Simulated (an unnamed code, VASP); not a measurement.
# One calculation of Si, two programs

File INCAR:

```
SYSTEM = Si
ALGO     = Normal         ! electronic algorithm
DIPOL    = 0.5 0.5 0.500
EDIFF    = 1E-7           ! SCF threshold, eV
ENCUT    = 520            ! plane-wave cutoff, eV
GGA      = CA             ! functional
IDIPOL   = 3            
ISIF     = 2              ! what is computed and relaxed
ISMEAR   = 0              ! smearing method
LASPH    = .True.         ! aspherical terms in the spheres
LCHARG   = .True.         ! write CHGCAR
LDIPOL   = .True.       
LELF     = .True.         ! ELF
LREAL    = .False.        ! projectors in reciprocal space
LVACPOTAV= .True.       
LVHAR    = .True.       
LWAVE    = .False.        ! write WAVECAR
NBANDS   = 11             ! bands
NELM     = 60             ! most SCF steps
PREC     = Accurate       ! precision mode
SIGMA    = 0.1            ! smearing width, eV
```

The input KPOINTS:

```
k-points
0
Gamma
  15 15 1
  0 0 0
```

Contents of POSCAR:

```
Si
1.0
    3.8920000000      0.0000000000      0.0000000000
   -1.9460000000      3.3705708715      0.0000000000
    0.0000000000      0.0000000000     28.0000000000
Si
2
Direct
    0.3333333333      0.6666666667      0.5000000000
    0.6666666667      0.3333333333      0.5000000000
```

Input for the unnamed code:

```yaml
crystal:
  lattice:
    - [3.892, 0.0, 0.0]
    - [-1.946, 3.3705708715, 0.0]
    - [0.0, 0.0, 28.0]
  atoms:
    - { symbol: Si, position: [0.3333333333, 0.6666666667, 0.5] }
    - { symbol: Si, position: [0.6666666667, 0.3333333333, 0.5] }
  periodic: [true, true, false]
basis:
  ecutwfc: 420
kpoints:
  mp_grid: { grid: [15, 15, 1] }
hamiltonian:
  xc: lda
  pseudopotentials: { kind: paw, paw: { folder: soft_1 } }
scf:
  occupations: { method: gaussian, width: 0.1 }
output:
  forces: true
  stress: true
  eigenvalues: true
```

Alike in both runs: task single point; functional LDA; k mesh 15 × 15 × 1; occupations gaussian, width 0.1 eV; no spin polarisation.

|  | VASP | unnamed code |
| --- | --- | --- |
| version | VASP 6.6.1 | unnamed code |
| potentials or method | VASP PAW LDA potentials, release 64 (Si) | scalar-relativistic, plane waves, PAW |
| plane-wave cutoff (eV) | 520 | 420 |
| valence electrons in the cell | 8 | 8 |

```csv
,VASP,unnamed code,unnamed code less VASP
gap on the k mesh at the Fermi level (eV),none,none,-
"work function, face that differs most (eV)",4.78,4.77,-0.010
```

The unnamed code warns that its potentials were made for another functional, while VASP's fit it. LDA's correlation is that of Perdew and Zunger in VASP and of Perdew and Wang (1992) in the unnamed code. A gap of «none» marks a metal or a gap that the smearing closes.

Time and hardware:

|  | unnamed code | VASP |
| --- | --- | --- |
| wall time | 5.6 s | not given |
| run on | 1 thread | 1 core |
| processor | Arm Neoverse V1 | AMD EPYC 7R43 (Zen 3) |
| launch command | `dft run input.yaml --threads 1 --pin off --max-ram 3072MiB --backend cpu --events-out ev --progress --plain --runs-dir out` | `mpirun -np 1 vasp_std > vasp.out` |

Each run was timed once on a host shared with other jobs, which can slow it. A run may also have computed things that aren't shown. The unnamed code was a development build. These times show the scale of the cost.
